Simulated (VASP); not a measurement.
NaCl, 32 atoms in the cell. It takes space group Fm-3m (No. 225, cubic). The conventional cell has a = 5.694 Å, b = 5.694 Å, c = 5.694 Å, α = 90.00°, β = 90.00°, γ = 90.00°. Na (site symmetry m-3m) has 6 Cl at 2.85 Å within 3.8 Å. Cl (site symmetry m-3m) has 6 Na at 2.85 Å within 3.8 Å. 

| Property | Result |
| --- | --- |
| Program | VASP 6.6.1 |
| Task | single point |
| Functional | PBE |
| Potentials or basis | VASP PAW PBE potentials, release 64 (Na_pv, Cl) |
| Cutoff | 500 eV |
| k mesh | 2 × 2 × 2, shifted |
| Occupations | gaussian, width 0.01 eV |
| Spin | no spin polarisation |
| Dipole correction | no |
| Further INCAR settings | LREAL = Auto; ALGO = Normal; EDIFF = 1e-06; NBANDS = 134 |

Potentials or basis: VASP PAW PBE potentials, release 64 (Na_pv, Cl).

The run is started by

```bash
$ cat potpaw_PBE.64/Na_pv/POTCAR potpaw_PBE.64/Cl/POTCAR > POTCAR
$ mpirun -np 1 vasp_std > vasp.out
```

Hardware: 1 thread of Intel Xeon 8481C, on a shared host.

How long does it take, and how much memory?

Run time: 6.2 min on 1 thread of Intel Xeon 8481C (shared host), peak memory 0.74 GiB. Counts: scf iterations 15, k points 2.
